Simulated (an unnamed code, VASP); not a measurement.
**Mg2B3 in VASP and in the unnamed code**

```xyz
5
Lattice="3.8329 0.0000 0.0000 -1.9164 3.3194 0.0000 0.0000 0.0000 4.8979" Properties=species:S:1:pos:R:3 pbc="T T T"
Mg    0.0000    2.2129    0.8503
Mg    1.9164    1.1065    4.0475
B     0.0000    0.0000    0.0000
B     0.0000    2.2129    3.1083
B     1.9164    1.1065    1.7896
```

Change from the starting cell: species swapped into the Ga3Pt2 type (P-3m1, No. 164).

Alike in both runs: task relaxation of cell and atoms; functional PBE; k mesh 12 × 12 × 8; occupations gaussian, width 0.1 eV; no spin polarisation.

|  | VASP | unnamed code |
| --- | --- | --- |
| version | VASP 6.6.1 | unnamed code |
| potentials or method | VASP PAW PBE potentials, release 64 (Mg, B) | scalar-relativistic, plane waves, PAW |
| plane-wave cutoff (eV) | 600 | 420 |
| valence electrons in the cell | 13 | 29 |

The unnamed code gave:

* gap on the k mesh at the Fermi level, each at its own relaxed structure (eV): none
* relaxed volume (Å³/atom): 12.14
* relaxed length of the cell vector where the two differ most in proportion (Å): 7.663

Question: What did VASP give for the same quantities?

Answer: gap on the k mesh at the Fermi level, each at its own relaxed structure (eV): none; relaxed volume (Å³/atom): 12.09; relaxed length of the cell vector where the two differ most in proportion (Å): 7.635.

A gap of «none» marks a metal or a gap that the smearing closes. VASP's potentials hold 13 valence electrons a cell and the unnamed code's 29, so a difference there can come from the potentials and not from the codes.

Run times:

|  | VASP | unnamed code |
| --- | --- | --- |
| wall time | not given | 148 s |
| run on | 1 core | 1 thread |
| processor | AMD EPYC 9R45 (Zen 5) | Arm Neoverse V2 |
| launch command | `mpirun -np 1 vasp_std > vasp.out` | `dft run input.yaml --threads 1 --pin off --max-ram 2560MiB --backend cpu --events-out ev --progress --plain --runs-dir out` |

Each time is that of a single run on a shared host, so it is rough. The unnamed code's time covers its whole relaxation, of 23 steps. The unnamed code was a development build. These times show the scale of the cost.
